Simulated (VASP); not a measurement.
A run of VASP 6.6.1 is set up as follows.

The input INCAR:

```
SYSTEM = MoN2
ALGO = Normal ; EDIFF = 1E-7
EDIFFG = -0.002 ; ENCUT = 520
GGA = CA ; IBRION = 2
ISIF = 3 ; ISMEAR = 0
KPAR = 4 ; LASPH = .True.
LCHARG = .False. ; LREAL = .False.
LWAVE = .False. ; NELM = 80
NSW = 80 ; PREC = Accurate
SIGMA = 0.02
```

The input KPOINTS:

```
k-points
0
Gamma
  12 12 12
  0 0 0
```

File POSCAR:

```
MoN2
1.0
    1.4270000000      0.8238788300      5.3126666700
   -1.4270000000      0.8238788300      5.3126666700
    0.0000000000     -1.6477576700      5.3126666700
Mo N
1 2
Direct
    1.0000000000      0.0000000000      0.0000000000
    0.2580000000      0.2580000000      0.2580000000
    0.4020000000      0.4020000000      0.4020000000
```

Potentials or basis: VASP PAW LDA potentials, release 64 (Mo_sv, N).

Launch:

```bash
$ cat potpaw_LDA.64/Mo_sv/POTCAR potpaw_LDA.64/N/POTCAR > POTCAR
$ mpirun -np 4 vasp_std > vasp.out
```

Q: What does it give for the space group after relaxing (to 0.1 Å)?

A: R3m (No. 160).

Q: Estimate the relaxed volume.

A: 10.15 Å³/atom.

Q: Predict the band gap on the k mesh.

A: Zero (bands 12 and 13 overlap by 2.84 eV).

Final structure:
```xyz
3
Lattice="1.5278 0.8821 3.7652 -1.5278 0.8821 3.7652 0.0000 -1.7642 3.7652" Properties=species:S:1:pos:R:3 pbc="T T T"
Mo    0.0000    0.0000    0.0895
N     0.0000    0.0000    2.6686
N     0.0000    0.0000    4.6970
```

Caveat: the volume moved by over 15 % at a fixed basis, so the end points are rough.

Timing: the LDA cell relaxation behind this (3 atoms in its input) needed 46 min on 4 MPI ranks of Intel Xeon Platinum 8488C (Sapphire Rapids). The host was shared with other jobs.
